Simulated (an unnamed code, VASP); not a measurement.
## Ni: VASP beside the unnamed code

Contents of INCAR:

```
PREC     = Accurate       # precision mode
ENCUT    = 520            # plane-wave cutoff, eV
EDIFF    = 1E-7           # SCF threshold, eV
ISMEAR   = -1             # smearing method
SIGMA    = 0.1            # smearing width, eV
LREAL    = False          # projectors in reciprocal space
LASPH    = True           # aspherical terms in the spheres
NELM     = 150            # most SCF steps
ALGO     = Normal         # electronic algorithm
ISIF     = 2              # what is computed and relaxed
LWAVE    = False          # write WAVECAR
LCHARG   = False          # write CHGCAR
ISPIN    = 2              # spin polarisation
MAGMOM   = 1 1            # initial moments
LORBIT   = 11             # projections on sites
LMAXMIX  = 4              # l up to which the mixer works
GGA      = PS             # functional
NBANDS   = 21             # bands
```

The input KPOINTS:

```
Automatic mesh
0
Gamma
  17 17 12
```

File POSCAR:

```
Ni
1.0
    1.7321712240      1.7321712240      0.0000000000
   -1.7321712240      1.7321712240      0.0000000000
    0.0000000000      0.0000000000      3.4643424480
Ni
2
Direct
    0.0000000000      0.0000000000      0.0000000000
    0.5000000000      0.5000000000      0.5000000000
```

Input for the unnamed code:

```yaml
crystal:
  lattice:
    - [1.732171224, 1.732171224, 0.0]
    - [-1.732171224, 1.732171224, 0.0]
    - [0.0, 0.0, 3.464342448]
  atoms:
    - { symbol: Ni, position: [0.0, 0.0, 0.0], spin: 1.0 }
    - { symbol: Ni, position: [0.5, 0.5, 0.5], spin: 1.0 }
magnetization:
  spin_polarized: true
kpoints:
  mp_grid: { grid: [17, 17, 12] }
scf:
  occupations: { method: fermi_dirac, width: 0.1 }
hamiltonian:
  xc: pbesol
  pseudopotentials: { kind: all_electron, lapw: { basis_error: 0.001 } }
output:
  forces: true
  stress: true
  eigenvalues: true
```

Alike in both runs: task single point; functional PBEsol; k mesh 17 × 17 × 12; occupations fermi-dirac, width 0.1 eV; collinear spin.

```csv
,VASP,unnamed code
version,VASP 6.6.1,unnamed code
potentials or method,"VASP PAW PBE potentials, release 64 (Ni), cutoff 520 eV","all-electron LAPW, scalar-relativistic"
```

|  | VASP | unnamed code | unnamed code less VASP |
| --- | --- | --- | --- |
| pressure (GPa) | 0.0 | 0.1 | +0.06 |
| net moment per atom (μB) | 0.60 | 0.61 | +0.014 |
| size of the moment on the site where the two differ most (μB) | 0.60 | 0.63 | +0.030 |

VASP's potentials were made for PBE, not for PBEsol. Site moments also hang on the region over which each program counts them. The unnamed code ran all-electron here, and VASP with PAW potentials.

Cost of the runs:

|  | VASP | unnamed code |
| --- | --- | --- |
| wall time | not given | 40 s |
| run on | 1 core | 3 threads |
| processor | Intel Xeon 8259CL | Intel Xeon Platinum 8488C (Sapphire Rapids) |
| launch command | `mpirun -np 1 vasp_std > vasp.out` | `dft run input.yaml --threads 3 --pin off --max-ram 9216MiB --backend cpu --events-out ev --progress --plain --runs-dir out` |

Each time is that of a single run on a host shared with other jobs, which can slow it. A time includes anything else that the run computed. The unnamed code was a development build. These times show the scale of the cost.
